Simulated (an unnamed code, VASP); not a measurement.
# Two plane-wave programs on Co

```
Co
1.0
     0.00000    2.55043    2.55043
     2.55043    0.00000    2.55043
     2.55043    2.55043    0.00000
Co
2
Direct
  0.12500 0.12500 0.12500
  0.87500 0.87500 0.87500
```

Alike in both runs: task single point; functional r2SCAN; k mesh 12 × 12 × 12; occupations fermi-dirac, width 0.05 eV; collinear spin.

```csv
,VASP,unnamed code
version,VASP 6.6.1,unnamed code
potentials or method,"VASP PAW PBE potentials, release 64 (Co)","plane waves (500 eV) with PAW, scalar-relativistic"
plane-wave cutoff (eV),520,500
valence electrons in the cell,18,34
```

```tsv
	VASP	unnamed code	unnamed code less VASP
pressure (GPa)	-4.3	-3.9	+0.41
net moment per atom (μB)	1.84	1.85	+0.013
size of the moment on the site where the two differ most (μB)	1.86	1.94	+0.083
```

VASP's potentials were made for PBE, not for r2SCAN. Site moments also hang on the region over which each program counts them. With one functional, cell and mesh, what is left measures potentials, basis and numerics. VASP's potentials hold 18 valence electrons a cell and the unnamed code's 34, so a difference there can come from the potentials and not from the codes. The unnamed code's warnings: stability check not made.

How long it took:

|  | VASP | unnamed code |
| --- | --- | --- |
| wall time | not given | 43 s |
| run on | 1 core | 1 thread |
| processor | Intel Xeon Platinum 8259CL (Skylake/Cascade Lake) | Intel Xeon Platinum 8259CL (Skylake/Cascade Lake) |
| launch command | `mpirun -np 1 vasp_std > vasp.out` | `dft run input.yaml --threads 1 --pin off --max-ram 3584MiB --backend cpu --events-out ev --progress --plain --runs-dir out` |

Each time is that of a single run on a shared host, so it is rough. A time includes anything else that the run computed. The unnamed code was a development build.
